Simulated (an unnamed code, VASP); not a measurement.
**WC in VASP and in the unnamed code**

The input INCAR:

```
PREC = Accurate
ENCUT = 600
EDIFF = 1E-6
ISMEAR = -1
SIGMA = 0.05
LREAL = False
LASPH = True
NELM = 80
ALGO = Normal
ISIF = 3
LWAVE = False
LCHARG = False
GGA = RP
IVDW = 12
IBRION = 2
NSW = 60
EDIFFG = -0.01
```

The input KPOINTS:

```
Automatic mesh
0
Gamma
  10 10 6
```

Contents of POSCAR:

```
WC
1.0
    1.6403461100     -2.1180379000      0.0000000000
    1.6403461100      2.1180379000      0.0000000000
    0.0000000000      0.0000000000      4.3094211000
W C
1 1
Direct
    0.5000000000      0.5000000000      0.5000000000
    0.0000000000      0.0000000000      0.0000000000
```

File input.yaml:

```yaml
crystal:
  lattice:
    - [1.64034611, -2.1180379, 0.0]
    - [1.64034611, 2.1180379, 0.0]
    - [0.0, 0.0, 4.3094211]
  atoms:
    - { symbol: W, position: [0.5, 0.5, 0.5] }
    - { symbol: C, position: [0.0, 0.0, 0.0] }
hamiltonian:
  xc: rpbe
  pseudopotentials: { kind: paw }
  dispersion: d3bj
kpoints:
  mp_grid: { grid: [10, 10, 6] }
scf:
  occupations: { method: fermi_dirac, width: 0.05 }
output:
  forces: true
  stress: true
  eigenvalues: true
  write_density: true
  write_potential: true
  elf: true
  volumetric_format: npy
relax:
  f_tol: 0.01
  max_steps: 40
  cell: { stress_tol: 0.05 }
```

Alike in both runs: task relaxation of cell and atoms; functional RPBE; dispersion D3(BJ); k mesh 10 × 10 × 6; occupations fermi-dirac, width 0.05 eV; no spin polarisation.

|  | VASP | unnamed code |
| --- | --- | --- |
| version | VASP 6.6.1 | unnamed code |
| potentials or method | VASP PAW PBE potentials, release 64 (W_sv, C) | unnamed-code PAW |
| plane-wave cutoff (eV) | 600 | 420 |
| valence electrons in the cell | 18 | 18 |

VASP gave:

| Property | Result |
| --- | --- |
| gap on the k mesh at the Fermi level, each at its own relaxed structure (eV) | none |
| relaxed volume (Å³/atom) | 10.09 |
| relaxed cell length with the largest relative difference (Å) | 2.763 |

Question: What did the unnamed code give for the same quantities?

Answer: gap on the k mesh at the Fermi level, each at its own relaxed structure (eV): none; relaxed volume (Å³/atom): 10.07; relaxed cell length with the largest relative difference (Å): 2.760.

VASP's potentials were made for PBE, not for RPBE. A gap of «none» marks a metal or a gap that the smearing closes.

Neither program's run includes spin-orbit coupling. Noted on VASP's run: the volume moved by over 15 %. Noted on the unnamed code's run: the volume moved by over 15 %; the plane-wave basis is chosen anew once the cell has moved, so the energies of steps on either side of that aren't comparable.

Cost of the runs:

- unnamed code: 26 s of wall time on 2 threads of an Arm Neoverse V1, started by `dft run input.yaml --threads 2 --pin off --max-ram 5632MiB --backend cpu --events-out ev --progress --plain --runs-dir out`.

Each time is that of a single run on a host shared with other jobs, which can slow it. The unnamed code's time covers its whole relaxation, of 15 steps. The unnamed code was a development build. These times show the scale of the cost.
